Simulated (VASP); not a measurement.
ZnSe, 2 atoms in the cell. The structure is cubic, space group F-43m (No. 216). Conventional cell: a = 5.628 Å, b = 5.628 Å, c = 5.628 Å, α = 90.00°, β = 90.00°, γ = 90.00°. Zn (site symmetry -43m) has 4 Se at 2.44 Å within 3.2 Å. Se (site symmetry -43m) has 4 Zn at 2.44 Å within 3.2 Å. 

* Program: VASP 6.6.1
* Task: relaxation of the atoms
* Functional: r2SCAN
* Potentials or basis: VASP PAW PBE potentials, release 64 (Zn, Se)
* Cutoff: 520 eV
* k mesh: 8 × 8 × 8
* Occupations: fermi-dirac, width 0.02 eV
* Spin: no spin polarisation
* Dipole correction: no
* Further INCAR settings: ALGO = Normal; EDIFF = 1e-06; IBRION = 2; EDIFFG = -0.01; NSW = 50

Potentials or basis: VASP PAW PBE potentials, release 64 (Zn, Se).

Run with:

```bash
$ cat potpaw_PBE.64/Zn/POTCAR potpaw_PBE.64/Se/POTCAR > POTCAR
$ cp INCAR.step1 INCAR
$ mpirun -np 1 vasp_std > vasp.out
$ cp INCAR.step2 INCAR
$ mpirun -np 1 vasp_std > vasp.out
```

Hardware: 1 thread of Intel(R) Xeon(R) 6975P-C (Granite Rapids) (shared host).

Question: How long does it take, and how much memory?

Answer: It took 40 s on 1 thread of Intel(R) Xeon(R) 6975P-C (Granite Rapids), with other jobs on the host, peak memory 0.18 GiB. Counts: k points 29, ion steps 1.
